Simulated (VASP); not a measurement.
ZnO: single point with PBE

The system is ZnO.

```xyz
4
Lattice="3.2564 0.0000 0.0000 -1.6282 2.8201 0.0000 0.0000 0.0000 5.1675" Properties=species:S:1:pos:R:3 pbc="T T T"
Zn    0.0000    1.8801   -0.0041
Zn    1.6282    0.9400    2.5796
O     0.0000    1.8801    1.9786
O     1.6282    0.9400    4.5624
```

```
Program             : VASP 6.6.1
Task                : single point
Functional          : PBE
Potentials or basis : VASP PAW PBE potentials, release 64 (Zn, O)
Cutoff              : 600 eV
k mesh              : 8 × 8 × 5
Occupations         : gaussian, width 0.01 eV
Spin                : no spin polarisation
```

```yaml
Pressure: 6.2 GPa
Band_gap_on_the_k_mesh: 0.81 eV
```

Stress tensor (GPa, compression positive):
```
5.71 0.00 0.00
0.00 5.71 0.00
0.00 0.00 7.30
```

Levels at points of the mesh, in eV from the valence-band top:
| k point | band 14 | band 15 | band 16 | band 17 | band 18 | band 19 | band 20 | band 21 | band 22 | band 23 |
| --- | --- | --- | --- | --- | --- | --- | --- | --- | --- | --- |
| (0.00, 0.00, 0.00) | -0.80 | -0.80 | -0.09 | 0.00 | 0.00 | 0.81 | 5.17 | 8.34 | 12.78 | 12.78 |
| (0.50, 0.00, 0.00) | -3.60 | -2.81 | -2.30 | -1.25 | -0.87 | 5.78 | 6.86 | 7.72 | 8.45 | 10.68 |

Wall time 64 s on 1 thread of Intel Xeon 8481C, with other jobs on the host, peak memory 0.19 GiB.

Caveat: the cell stands under pressure. Expect the measured gap to be larger: semilocal functionals such as PBE lack the derivative discontinuity.
